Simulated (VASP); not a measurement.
# B26P27C (a cell with a defect) in VASP: electric field gradients with PBE

Aim: the electric field gradients of B26P27C (a cell with a defect) with PBE.

All numbers are computed with VASP 6.6.1; they aren't measurements. Logs are shortened: lines on timing, memory, paths and dates and some standing lists are left out, and cuts for length are marked.

## 1. The cell of the first run

The cell holds a defect, 54 atoms: a = 9.627 Å, b = 9.627 Å, c = 9.627 Å, α = 60.00°, β = 60.00°, γ = 60.00°.

## 2. Electric field gradients, PBE, collinear spin

The input, INCAR:

```
PREC = Accurate
ENCUT = 520
EDIFF = 1E-8
ISMEAR = -1
SIGMA = 0.01
LREAL = Auto
LASPH = T
NELM = 150
ALGO = Normal
ISIF = 2
LWAVE = F
LCHARG = F
ISPIN = 2
MAGMOM = 1 0 0 0 0 0 0 0 0 0 0 0 0 0 0 0 0 0 0 0 0 0 0 0 0 0 0 0 0 0 0 0 0 0 0 0 0 0 0 0 0 0 0 0 0 0 0 0 0 0 0 0 0 0
LORBIT = 11
GGA = PE
LEFG = T
NBANDS = 146
LUSENCCL = F
```

The input, KPOINTS:

```
Automatic mesh
0
Gamma
  3 3 3
```

The input, POSCAR:

```
B26P27C
1.0
    0.0000000000      6.8070000000      6.8070000000
    6.8070000000      0.0000000000      6.8070000000
    6.8070000000      6.8070000000      0.0000000000
C B P
1 26 27
Direct
    0.0000000000      0.0000000000      0.0000000000
    0.0000000000      0.0000000000      0.3333333333
    0.0000000000      0.0000000000      0.6666666667
    0.0000000000      0.3333333333      0.0000000000
    0.0000000000      0.3333333333      0.3333333333
    0.0000000000      0.3333333333      0.6666666667
    0.0000000000      0.6666666667      0.0000000000
    0.0000000000      0.6666666667      0.3333333333
    0.0000000000      0.6666666667      0.6666666667
    0.3333333333      0.0000000000      0.0000000000
    0.3333333333      0.0000000000      0.3333333333
    0.3333333333      0.0000000000      0.6666666667
    0.3333333333      0.3333333333      0.0000000000
    0.3333333333      0.3333333333      0.3333333333
    0.3333333333      0.3333333333      0.6666666667
    0.3333333333      0.6666666667      0.0000000000
    0.3333333333      0.6666666667      0.3333333333
    0.3333333333      0.6666666667      0.6666666667
    0.6666666667      0.0000000000      0.0000000000
    0.6666666667      0.0000000000      0.3333333333
    0.6666666667      0.0000000000      0.6666666667
    0.6666666667      0.3333333333      0.0000000000
    0.6666666667      0.3333333333      0.3333333333
    0.6666666667      0.3333333333      0.6666666667
    0.6666666667      0.6666666667      0.0000000000
    0.6666666667      0.6666666667      0.3333333333
    0.6666666667      0.6666666667      0.6666666667
    0.0833333333      0.0833333333      0.0833333333
    0.0833333333      0.0833333333      0.4166666667
    0.0833333333      0.0833333333      0.7500000000
    0.0833333333      0.4166666667      0.0833333333
    0.0833333333      0.4166666667      0.4166666667
    0.0833333333      0.4166666667      0.7500000000
    0.0833333333      0.7500000000      0.0833333333
    0.0833333333      0.7500000000      0.4166666667
    0.0833333333      0.7500000000      0.7500000000
    0.4166666667      0.0833333333      0.0833333333
    0.4166666667      0.0833333333      0.4166666667
    0.4166666667      0.0833333333      0.7500000000
    0.4166666667      0.4166666667      0.0833333333
    0.4166666667      0.4166666667      0.4166666667
    0.4166666667      0.4166666667      0.7500000000
    0.4166666667      0.7500000000      0.0833333333
    0.4166666667      0.7500000000      0.4166666667
    0.4166666667      0.7500000000      0.7500000000
    0.7500000000      0.0833333333      0.0833333333
    0.7500000000      0.0833333333      0.4166666667
    0.7500000000      0.0833333333      0.7500000000
    0.7500000000      0.4166666667      0.0833333333
    0.7500000000      0.4166666667      0.4166666667
    0.7500000000      0.4166666667      0.7500000000
    0.7500000000      0.7500000000      0.0833333333
    0.7500000000      0.7500000000      0.4166666667
    0.7500000000      0.7500000000      0.7500000000
```

Potentials or basis: VASP PAW PBE potentials, release 64 (C, B, P).

On the command line:

```console
$ cat potpaw_PBE.64/C/POTCAR potpaw_PBE.64/B/POTCAR potpaw_PBE.64/P/POTCAR > POTCAR
$ mpirun -np 1 vasp_std > vasp.out
```

OUTCAR:

```text
PREC = Accurate
   ENCUT = 520
   EDIFF = 1E-8
   ISMEAR = -1
   LREAL = Auto
   LASPH = T
   NELM = 150
   ISIF = 2
   ISPIN = 2
   LORBIT = 11
   GGA = PE

 ion  position               nearest neighbor table
   1  0.000  0.000  0.000-  28 1.97  30 1.97  34 1.97  46 1.97
   2  0.000  0.000  0.333-  28 1.97  29 1.97  35 1.97  47 1.97
   3  0.000  0.000  0.667-  30 1.97  29 1.97  36 1.97  48 1.97
   4  0.000  0.333  0.000-  28 1.97  31 1.97  33 1.97  49 1.97
   5  0.000  0.333  0.333-  50 1.97  31 1.97  29 1.97  32 1.97
   6  0.000  0.333  0.667-  30 1.97  32 1.97  33 1.97  51 1.97
[... 46 lines left out ...]
  53  0.750  0.750  0.417-   8 1.97  20 1.97  26 1.97  27 1.97
  54  0.750  0.750  0.750-  27 1.97  21 1.97  25 1.97   9 1.97

  LATTYP: Found a face centered cubic cell.
 ALAT       =    13.6140000000

  Lattice vectors:

 A1 = (   0.0000000000,   6.8070000000,   6.8070000000)
 A2 = (   6.8070000000,   0.0000000000,   6.8070000000)
 A3 = (   6.8070000000,   6.8070000000,   0.0000000000)

Analysis of symmetry for initial positions (statically):
=====================================================================
 Subroutine PRICEL returns:
 Original cell was already a primitive cell.

 Routine SETGRP: Setting up the symmetry group for a
 face centered cubic supercell.

 Subroutine GETGRP returns: Found 24 space group operations
 (whereof 24 operations were pure point group operations)
 out of a pool of 48 trial point group operations.

The static configuration has the point symmetry T_d .

Analysis of symmetry for dynamics (positions and initial velocities):
=====================================================================
 Subroutine PRICEL returns:
 Original cell was already a primitive cell.

 Routine SETGRP: Setting up the symmetry group for a
 face centered cubic supercell.

 Subroutine GETGRP returns: Found 24 space group operations
 (whereof 24 operations were pure point group operations)
 out of a pool of 48 trial point group operations.

The dynamic configuration has the point symmetry T_d .

Analysis of structural, dynamic, and magnetic symmetry:
=====================================================================
 Subroutine PRICEL returns:
 Original cell was already a primitive cell.

 Routine SETGRP: Setting up the symmetry group for a
 face centered cubic supercell.

 Subroutine GETGRP returns: Found 24 space group operations
 (whereof 24 operations were pure point group operations)
 out of a pool of 48 trial point group operations.

The overall configuration has the point symmetry T_d .

 Subroutine INISYM returns: Found 24 space group operations
 (whereof 24 operations are pure point group operations),
 and found     1 'primitive' translations

----------------------------------------------------------------------------------------

                                     Primitive cell

  volume of cell :     630.8081

  direct lattice vectors                    reciprocal lattice vectors
     0.000000000  6.807000000  6.807000000    -0.073453798  0.073453798  0.073453798
     6.807000000  0.000000000  6.807000000     0.073453798 -0.073453798  0.073453798
     6.807000000  6.807000000  0.000000000     0.073453798  0.073453798 -0.073453798

  length of vectors
     9.626551719  9.626551719  9.626551719     0.127225709  0.127225709  0.127225709

  position of ions in fractional coordinates (direct lattice)
     0.000000000  0.000000000  0.000000000
     0.000000000  0.000000000  0.333333333
     0.000000000  0.000000000  0.666666667
     0.000000000  0.333333333  0.000000000
     0.000000000  0.333333333  0.333333333
     0.000000000  0.333333333  0.666666667
[... 46 lines left out ...]
     0.750000000  0.750000000  0.416666667
[... 151 lines left out ...]
  ---------------------------------------------------
  free energy    TOTEN  =      -348.97826365 eV

  energy without entropy =     -348.97358661  energy(sigma->0) =     -348.97592513

 E-fermi :   8.7646     XC(G=0): -10.9190

 val. band max:        8.7454047030   @ k =   0.3333   0.0000   0.0000
 cond. band min:       8.7657705806   @ k =   0.3333   0.0000   0.0000
 fundamental gap:      0.0203658776
 Fermi energy:         8.7645536517

 spin component 1

 k-point     1 :       0.0000    0.0000    0.0000
  band No.  band energies     occupation
      1      -8.2602      1.00000
      2      -7.1144      1.00000
      3      -6.1559      1.00000
      4      -6.1559      1.00000
      5      -6.1559      1.00000
      6      -6.0844      1.00000
[... 481 lines left out ...]
    119      10.6893      0.00000
    120      10.7334      0.00000
 Fermi energy:         8.7645536517

 spin component 2

 k-point     1 :       0.0000    0.0000    0.0000
  band No.  band energies     occupation
      1      -8.2528      1.00000
      2      -7.1058      1.00000
      3      -6.1511      1.00000
      4      -6.1511      1.00000
      5      -6.1511      1.00000
      6      -6.0820      1.00000
[... 481 lines left out ...]
    119      10.6950      0.00000
    120      10.7378      0.00000
 [bands above 120 left out]

------------------------ aborting loop because EDIFF is reached ----------------------------------------

  FORCE on cell =-STRESS in cart. coord.  units (eV):
  Direction    XX          YY          ZZ          XY          YZ          ZX
  --------------------------------------------------------------------------------------
  -------------------------------------------------------------------------------------
  Total       -0.9093661     -0.9093661     -0.9093661     -0.0000000      0.0000000      0.0000000
  in kB       -2.3096815     -2.3096815     -2.3096815     -0.0000000      0.0000000      0.0000000
  external PRESSURE =      -2.3096815 kB  Pullay stress =       0.0000000 kB

 VOLUME and BASIS-vectors are now :
 -----------------------------------------------------------------------------
  energy-cutoff  :      520.00
  volume of cell :      630.81
      direct lattice vectors                 reciprocal lattice vectors
     0.000000000  6.807000000  6.807000000    -0.073453798  0.073453798  0.073453798
     6.807000000  0.000000000  6.807000000     0.073453798 -0.073453798  0.073453798
     6.807000000  6.807000000  0.000000000     0.073453798  0.073453798 -0.073453798

 POSITION                                       TOTAL-FORCE (eV/Angst)
 -----------------------------------------------------------------------------------
      0.00000      0.00000      0.00000         0.000000     -0.000000     -0.000000
      2.26900      2.26900      0.00000        -0.166811     -0.166811     -0.227424
      4.53800      4.53800      0.00000         0.166811      0.166811     -0.227424
      2.26900      0.00000      2.26900        -0.166811     -0.227424     -0.166811
      4.53800      2.26900      2.26900         0.012930     -0.012930     -0.012930
      6.80700      4.53800      2.26900         0.227424      0.166811     -0.166811
[... 46 lines left out ...]
      7.94150      7.94150     10.21050         0.019178      0.019178     -0.036171
     10.21050     10.21050     10.21050         0.000000     -0.000000     -0.000000
 -----------------------------------------------------------------------------------
    total drift:                                0.000002      0.000002      0.000003

  FREE ENERGIE OF THE ION-ELECTRON SYSTEM (eV)
  ---------------------------------------------------
  free  energy   TOTEN  =      -348.9782636524 eV

  energy  without entropy=     -348.9735866112  energy(sigma->0) =     -348.97592513

 Electric field gradients (V/A^2)
---------------------------------------------------------------------
 ion       V_xx      V_yy      V_zz      V_xy      V_xz      V_yz
---------------------------------------------------------------------
   1      -0.000     0.000     0.000     0.000     0.000     0.000
   2       0.161     0.161    -0.322     1.185    -0.657    -0.657
   3       0.161     0.161    -0.322     1.185     0.657     0.657
   4       0.161    -0.322     0.161    -0.657     1.185    -0.657
   5       0.000    -0.000    -0.000     0.120     0.120    -0.120
   6      -0.322     0.161     0.161    -0.657     0.657    -1.185
[... 46 lines left out ...]
  53      -0.235    -0.235     0.470    -2.431    -0.351    -0.351
  54      -0.000     0.000    -0.000    -0.000    -0.000    -0.000
---------------------------------------------------------------------

 Electric field gradients after diagonalization (V/A^2)
 (convention: |V_zz| > |V_xx| > |V_yy|)
----------------------------------------------------------------------
 ion       V_xx      V_yy      V_zz     asymmetry (V_yy - V_xx)/ V_zz
----------------------------------------------------------------------
   1      -0.000    -0.000     0.001       0.000
   2      -1.024    -0.736     1.760       0.163
   3      -1.024    -0.737     1.761       0.163
   4      -1.024    -0.736     1.760       0.163
   5       0.120     0.120    -0.241       0.000
   6      -1.024    -0.736     1.760       0.163
[... 46 lines left out ...]
  53       2.196     0.546    -2.742       0.602
  54       0.000     0.000    -0.000       0.000
----------------------------------------------------------------------

           NMR quadrupolar parameters

 Cq : quadrupolar parameter    Cq=e*Q*V_zz/h
 eta: asymmetry parameters     (V_yy - V_xx)/ V_zz
 Q  : nuclear electric quadrupole moment in mb (millibarn)
----------------------------------------------------------------------
 ion       Cq(MHz)       eta       Q (mb)
----------------------------------------------------------------------
   1       0.000       0.000       1.000
   2       0.004       0.163       1.000
   3       0.004       0.163       1.000
   4       0.004       0.163       1.000
   5      -0.001       0.000       1.000
   6       0.004       0.163       1.000
[... 46 lines left out ...]
  53      -0.007       0.602       1.000
  54      -0.000       0.000       1.000
----------------------------------------------------------------------

 total charge

# of ion       s       p       d       tot
------------------------------------------
    1        0.861   1.472   0.000   2.333
    2        0.669   1.270   0.000   1.939
    3        0.669   1.270   0.000   1.939
    4        0.669   1.270   0.000   1.939
    5        0.670   1.272   0.000   1.942
    6        0.669   1.270   0.000   1.939
[... 46 lines left out ...]
   53        0.992   1.574   0.000   2.566
   54        0.995   1.573   0.000   2.568
--------------------------------------------------
tot         45.065  76.758   0.000 121.822

 magnetization (x)

# of ion       s       p       d       tot
------------------------------------------
    1        0.009   0.002   0.000   0.011
    2        0.000   0.000   0.000   0.000
    3        0.000   0.000   0.000   0.000
    4        0.000   0.000   0.000   0.000
    5        0.000  -0.000   0.000   0.000
    6        0.000   0.000   0.000   0.000
[... 46 lines left out ...]
   53        0.000   0.000   0.000   0.000
   54        0.001   0.000   0.000   0.001
--------------------------------------------------
tot          0.020   0.020   0.000   0.040
```

It took 5.9 min on 1 × NVIDIA H100 80GB with 1 thread of Intel Xeon Platinum 8481C at 2.70GHz (Sapphire Rapids), shared host; peak memory 1.9 GiB.

Results:

```
Free energy                                           : -348.9783 eV
Pressure                                              : -0.2 GPa
Largest force                                         : 0.328 eV/Å
Net moment                                            : 0.14 μB per cell
Largest electric field gradient by atom               : C +0.0; B +1.8, -0.2, -0.5, -0.1 (each value once); P +75.1, +7.6, -2.7, +0.4, +0.0 (each value once) V/Å²
Valence electrons inside the program's atomic spheres : C 2.33; B 1.94; P 2.51, 2.56, 2.57 (each value once)
```

Forces on the atoms (eV/Å):
```
C    0.000  0.000  0.000
B   -0.167 -0.167 -0.227
B    0.167  0.167 -0.227
B   -0.167 -0.227 -0.167
B    0.013 -0.013 -0.013
B    0.227  0.167 -0.167
B    0.167 -0.227  0.167
B    0.227 -0.167  0.167
B    0.001 -0.001 -0.001
B   -0.227 -0.167 -0.167
B   -0.013  0.013 -0.013
B    0.167  0.227 -0.167
B   -0.013 -0.013  0.013
B    0.013  0.013  0.013
B    0.000  0.000 -0.004
B    0.167 -0.167  0.227
B    0.000 -0.004  0.000
B    0.004  0.000  0.000
B   -0.227  0.167  0.167
B   -0.167  0.227  0.167
B   -0.001  0.001 -0.001
B   -0.167  0.167  0.227
B   -0.004  0.000  0.000
B    0.000  0.004  0.000
B   -0.001 -0.001  0.001
B    0.000  0.000  0.004
B    0.001  0.001  0.001
P   -0.107 -0.107 -0.107
P    0.000  0.000  0.277
P    0.107  0.107 -0.107
P    0.000  0.277  0.000
P   -0.277  0.000  0.000
P    0.019 -0.019  0.036
P    0.107 -0.107  0.107
P    0.019  0.036 -0.019
P   -0.036 -0.019 -0.019
P    0.277  0.000  0.000
P    0.000 -0.277  0.000
P   -0.019  0.019  0.036
P    0.000  0.000 -0.277
P    0.021  0.021  0.021
P   -0.021 -0.021  0.021
P   -0.019  0.036  0.019
P   -0.021  0.021 -0.021
P   -0.036  0.019  0.019
P   -0.107  0.107  0.107
P    0.036  0.019 -0.019
P   -0.019 -0.036 -0.019
P    0.036 -0.019  0.019
P    0.021 -0.021 -0.021
P    0.019 -0.036  0.019
P   -0.019 -0.019 -0.036
P    0.019  0.019 -0.036
P    0.000  0.000  0.000
```

Levels at points of the mesh, in eV from the Fermi level:
Spin up:
| k point | band 107 | band 108 | band 109 | band 110 | band 111 | band 112 |
| --- | --- | --- | --- | --- | --- | --- |
| (0.00, 0.00, 0.00) | -1.37 | -1.37 | -0.51 | 0.00 | 0.00 | 0.00 |
Spin down:
| k point | band 105 | band 106 | band 107 | band 108 | band 109 | band 110 | band 111 | band 112 |
| --- | --- | --- | --- | --- | --- | --- | --- | --- |
| (0.00, 0.00, 0.00) | -2.76 | -1.37 | -1.37 | -1.37 | -0.49 | 0.01 | 0.01 | 0.01 |

Electric field gradients, principal values (V/Å²):
```tsv
atom	least	middle	greatest (by size)
1 C	0.000	0.000	0.001
2 B	-0.736	-1.024	1.760
3 B	-0.737	-1.024	1.761
4 B	-0.736	-1.024	1.760
5 B	0.120	0.120	-0.241
6 B	-0.736	-1.024	1.760
7 B	-0.737	-1.024	1.761
8 B	-0.736	-1.024	1.760
9 B	0.226	0.226	-0.453
10 B	-0.736	-1.024	1.760
11 B	0.120	0.120	-0.241
12 B	-0.736	-1.024	1.760
13 B	0.120	0.120	-0.241
14 B	0.120	0.120	-0.241
15 B	0.004	0.113	-0.116
16 B	-0.736	-1.024	1.760
17 B	0.004	0.113	-0.116
18 B	0.004	0.113	-0.116
19 B	-0.737	-1.024	1.761
20 B	-0.736	-1.024	1.760
21 B	0.226	0.226	-0.453
22 B	-0.736	-1.024	1.760
23 B	0.004	0.113	-0.116
24 B	0.004	0.113	-0.116
25 B	0.226	0.226	-0.453
26 B	0.004	0.113	-0.116
27 B	0.226	0.226	-0.453
28 P	-37.528	-37.528	75.056
29 P	-2.444	-5.144	7.588
30 P	-37.528	-37.528	75.056
31 P	-2.444	-5.144	7.588
32 P	-2.444	-5.144	7.588
33 P	0.546	2.196	-2.742
34 P	-37.528	-37.528	75.056
35 P	0.546	2.196	-2.742
36 P	0.546	2.196	-2.742
37 P	-2.444	-5.144	7.588
38 P	-2.444	-5.144	7.588
39 P	0.546	2.196	-2.742
40 P	-2.444	-5.144	7.588
41 P	-0.207	-0.207	0.414
42 P	-0.207	-0.207	0.414
43 P	0.546	2.196	-2.742
44 P	-0.207	-0.207	0.414
45 P	0.546	2.196	-2.742
46 P	-37.528	-37.528	75.056
47 P	0.546	2.196	-2.742
48 P	0.546	2.196	-2.742
49 P	0.546	2.196	-2.742
50 P	-0.207	-0.207	0.414
51 P	0.546	2.196	-2.742
52 P	0.546	2.196	-2.742
53 P	0.546	2.196	-2.742
54 P	0.000	0.000	0.000
```

Caveat: without QUAD_EFG the Cq values of the log hold for a quadrupole moment of 1 mb, not for the nuclei.
